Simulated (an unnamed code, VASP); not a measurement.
## Two plane-wave programs on Si3BTe2

```xyz
6
Lattice="5.1187 0.0000 0.0000 -2.5593 4.4329 0.0000 0.0000 0.0000 5.7279" Properties=species:S:1:pos:R:3 pbc="T T T"
Si    2.5593    0.0000    2.8639
Si    1.2797    2.2165    2.8639
Si   -1.2797    2.2165    2.8639
B     0.0000    0.0000    0.0000
Te    0.0000    2.9553    0.0000
Te    2.5593    1.4776    0.0000
```

Change from the starting cell: species swapped into the LuB2Ru3 type (P6/mmm, No. 191).

Alike in both runs: functional PBE; k mesh 12 × 12 × 8; occupations gaussian, width 0.1 eV; no spin polarisation.

The unnamed code relaxed the structure, and its values are those at the end. VASP's run is a single point on that final structure, the one shown.

|  | VASP | unnamed code |
| --- | --- | --- |
| version | VASP 6.6.1 | unnamed code |
| potentials or method | VASP PAW PBE potentials, release 64 (Si, B, Te) | scalar-relativistic, plane waves, PAW |
| plane-wave cutoff (eV) | 520 | 420 |
| valence electrons in the cell | 27 | 47 |

```csv
,VASP,unnamed code,unnamed code less VASP
gap on the k mesh at the Fermi level (eV),none,none,-
pressure (GPa),0.0,0.0,+0.04
```

A gap of «none» marks a metal or a gap that the smearing closes. VASP's potentials hold 27 valence electrons a cell and the unnamed code's 47, so a difference there can come from the potentials and not from the codes.

Neither program's run includes spin-orbit coupling.

How long it took:

- unnamed code: 80 s of wall time on 1 thread of an Intel Xeon 6975P-C (Granite Rapids), started by `dft run input.yaml --threads 1 --pin off --max-ram 2560MiB --backend cpu --events-out ev --progress --plain --runs-dir out`.

Each run was timed once on a host shared with other jobs, which can slow it. The unnamed code's time covers its whole relaxation, of 6 steps. The unnamed code was a development build.
